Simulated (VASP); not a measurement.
The system is SiB6.

```
CELL_PARAMETERS angstrom
4.13000 0.00000 0.00000
0.00000 4.13000 0.00000
0.00000 0.00000 4.13000
ATOMIC_POSITIONS crystal
Si 0.00000 0.00000 0.00000
B 0.21000 0.50000 0.50000
B 0.50000 0.21000 0.50000
B 0.79000 0.50000 0.50000
B 0.50000 0.79000 0.50000
B 0.50000 0.50000 0.21000
B 0.50000 0.50000 0.79000
```

| Item | Value |
| --- | --- |
| Program | VASP 6.6.1 |
| Task | relaxation of cell and atoms |
| Functional | PBE |
| Potentials or basis | VASP PAW PBE potentials, release 64 (Si, B) |
| Cutoff | 500 eV |
| k mesh | 4 × 4 × 4 |
| Occupations | gaussian, width 0.1 eV |
| Spin | no spin polarisation |

At the start: pressure 3.9 GPa; volume 10.06 Å³/atom.

How do energy, volume and symmetry change on relaxing?

Over 6 steps the energy falls by 45.2 meV/atom and the volume is 10.07 Å³/atom (+0.1 %); space group Pm-3m (No. 221, to 0.1 Å) before and after.

The path:
```
step  energy change (eV)  largest force (eV/Å)  pressure (GPa)  volume (Å³)
   1              0.0000                2.6350            3.94        70.45
   2              1.2251                5.9197           -2.05        73.00
   3             -0.3133                0.1024           -1.37        71.24
   4             -0.3141                0.0174           -1.22        71.21
   5             -0.3140                0.0670           -1.15        71.19
   6             -0.3163                0.0093            0.21        70.52
```

Final structure:
```
Si B
1.0
     4.13147    0.00000    0.00000
     0.00000    4.13147    0.00000
     0.00000    0.00000    4.13147
Si B
1 6
Direct
  0.00000 0.00000 0.00000
  0.20033 0.50000 0.50000
  0.50000 0.20033 0.50000
  0.79967 0.50000 0.50000
  0.50000 0.79967 0.50000
  0.50000 0.50000 0.20033
  0.50000 0.50000 0.79967
```

Timing: the PBE cell relaxation behind this (7 atoms in its input) needed 49 s (wall time) on one MPI rank of Intel Xeon 8481C. The command was `mpirun -np 1 vasp_std > vasp.out`. The host was shared, so the time is rough.
